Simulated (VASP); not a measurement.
Write the native input for VASP 6.6.1 that does the following.

- Task: single point
- Functional: PBE
- Potentials or basis: VASP PAW PBE potentials, release 64 (Si, Ta_pv, Ni)
- Cutoff: 520 eV
- k mesh: 3 × 2 × 3
- Occupations: methfessel-paxton, width 0.1 eV
- Spin: no spin polarisation
- Dipole correction: no
- Further INCAR settings: LREAL = Auto; ALGO = Normal; EDIFF = 1e-06; NBANDS = 134

The structure of TaSi14Ni16 (a cell with a defect) lies in POSCAR:

```
TaSi14Ni16
1.0
   -5.1384092200      3.3970616600      5.5985036000
    5.1384092200     -3.3970616600      5.5985036000
    5.1384092200      3.3970616600     -5.5985036000
Si Ta Ni
14 1 16
Direct
    0.1648490088      0.2045808554      0.7865666863
    0.1619246606      0.7158021449      0.2700551412
    0.6713956892      0.2030157799      0.2926728059
    0.3326129006      0.3000872572      0.2222610183
    0.8297951582      0.3050368531      0.7192723964
    0.8340384610      0.8036602837      0.1974069139
    0.3299877932      0.1166402835      0.5312824833
    0.3331215458      0.6179683863      0.0465927018
    0.8260005078      0.1145418868      0.0306012096
    0.8262522499      0.6214517991      0.5375740635
    0.1679467965      0.3839737145      0.4708592074
    0.1708055822      0.8851609995      0.9585841311
    0.6628999454      0.3654632009      0.9600488203
    0.6704912592      0.8833264317      0.4684846387
    0.3527353709      0.7486965893      0.6960997210
    0.4617362415      0.0874467578      0.8754105291
    0.4680968283      0.6048511411      0.3906213562
    0.9716841407      0.1029629547      0.3824230161
    0.9733009541      0.6049234638      0.8823272143
    0.0337262483      0.4077187736      0.1308800703
    0.0286202310      0.8993156956      0.6106404263
    0.5245421163      0.4081256156      0.6262194160
    0.5363548378      0.9014334833      0.1253603002
    0.0343244814      0.4193861404      0.6344674940
    0.0292428630      0.9222092139      0.1218411073
    0.5280483452      0.4007022113      0.1376343375
    0.5329400524      0.9247345045      0.6269724028
    0.4739114966      0.0952290876      0.3725744875
    0.5005687536      0.5745482243      0.9206090841
    0.9685881322      0.0945830773      0.8699806577
    0.9388484730      0.5908334955      0.3445002711
```

The input as run:

INCAR

```
SYSTEM = TaSi14Ni16
PREC = Accurate
ENCUT = 520
EDIFF = 1E-6
ISMEAR = 1
SIGMA = 0.1
LREAL = Auto
LASPH = .TRUE.
NELM = 120
ALGO = Normal
ISIF = 2
LWAVE = .FALSE.
LCHARG = .FALSE.
GGA = PE
NBANDS = 134
GGA_COMPAT = .FALSE.
```

KPOINTS

```
regular mesh
0
G
  3 2 3
  0 0 0
```

Potentials or basis: VASP PAW PBE potentials, release 64 (Si, Ta_pv, Ni).

Run with:

```sh
$ cat potpaw_PBE.64/Si/POTCAR potpaw_PBE.64/Ta_pv/POTCAR potpaw_PBE.64/Ni/POTCAR > POTCAR
$ mpirun -np 1 vasp_std > vasp.out
```

It gave:

```
Pressure               : -0.3 GPa
Largest force          : 0.023 eV/Å
Band gap on the k mesh : zero (an odd number of electrons rules out a gap without spin polarisation)
```

Caveat: the k points lie up to 0.41 Å⁻¹ apart, too coarse for converged energies and pressures of a metal; spin-orbit coupling is left out, which moves the levels of the heavy elements; an odd number of electrons without spin polarisation forces a metal; a magnetic or distorted state may lie lower.

Wall time 66 min on 1 thread of Intel Xeon 8259CL, on a shared host, peak memory 0.78 GiB.
